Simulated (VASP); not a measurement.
Runs of VASP 6.6.1 on CdO. The structure is that of space group Fm-3m (No. 225), or close to it. The cells are those of the table. 

```tsv
level	potentials or basis	cell	k mesh	cutoff (eV)	grid for exact exchange (PRECFOCK)	share of exact exchange	screening parameter	gap on the mesh (eV)	pressure (GPa)
PBE+D3(BJ)	VASP PAW PBE potentials, release 64 (Cd_sv_GW, O)	a = 3.255 Å, angles 60.0°, 2 atoms	10 × 10 × 10	700	-	-	-	none	12.8
HSE06	VASP PAW PBE potentials, release 64 (Cd, O)	a = 3.323 Å, angles 60.0°, 2 atoms	6 × 6 × 6	520	Normal	0.25	0.2079 1/Å	0.88	2.3
PBE+D3(BJ)	VASP PAW PBE potentials, release 64 (Cd_sv_GW, O)	a = 3.278 Å, angles 60.0°, 2 atoms	10 × 10 × 10	700	-	-	-	none	8.9
BLYP	VASP PAW PBE potentials, release 64 (Cd_sv_GW, O)	a = 3.388 Å, angles 60.0°, 2 atoms	10 × 10 × 10	700	-	-	-	none	3.1
revPBE+D4	VASP PAW PBE potentials, release 64 (Cd_sv_GW, O)	a = 3.345 Å, angles 60.0°, 2 atoms	10 × 10 × 10	700	-	-	-	none	(a)
PBE+D4	VASP PAW PBE potentials, release 64 (Cd_sv_GW, O)	a = 3.255 Å, angles 60.0°, 2 atoms	10 × 10 × 10	700	-	-	-	none	12.8
BLYP	VASP PAW PBE potentials, release 64 (Cd_sv_GW, O)	a = 3.255 Å, angles 60.0°, 2 atoms	10 × 10 × 10	700	-	-	-	none	(b)
PBE+D3(BJ)	VASP PAW PBE potentials, release 64 (Cd_sv_GW, O)	a = 3.345 Å, angles 60.0°, 2 atoms	10 × 10 × 10	700	-	-	-	none	-0.5
```

Alike in all rows: task single point; no spin polarisation; smearing fermi-dirac 0.05 eV.

Problem. Estimate the missing entries.

Solution. (a) -0.3; (b) 23.6.

Caveats: semilocal functionals underestimate gaps, and a narrow one can read as zero (at least some runs); the cell stands under pressure (at least some runs); the PAW data sets were made with another functional, which shifts forces and pressure a little (at least some runs).

A k mesh can miss the band edges, and the runs leave out spin-orbit coupling on Cd.

A gap of «none» marks levels without a gap at the run's occupations.

The runs don't all hold the same shells in valence.

Wall-clock times with 2 atoms in the input: PBE+D4 single point, 26 s; PBE+D3(BJ) single point (3 runs), 22 to 51 s each; revPBE+D4 single point, 38 s; BLYP single point (2 runs), 43 to 80 s each; HSE06 single point, 32 min. They ran on one MPI rank of various AMD EPYC and Intel Xeon processors. Launch command: `mpirun -np 1 vasp_std > vasp.out`. The times give a sense of scale, and aren't a controlled comparison. The hosts were shared with other jobs, which can slow a run.
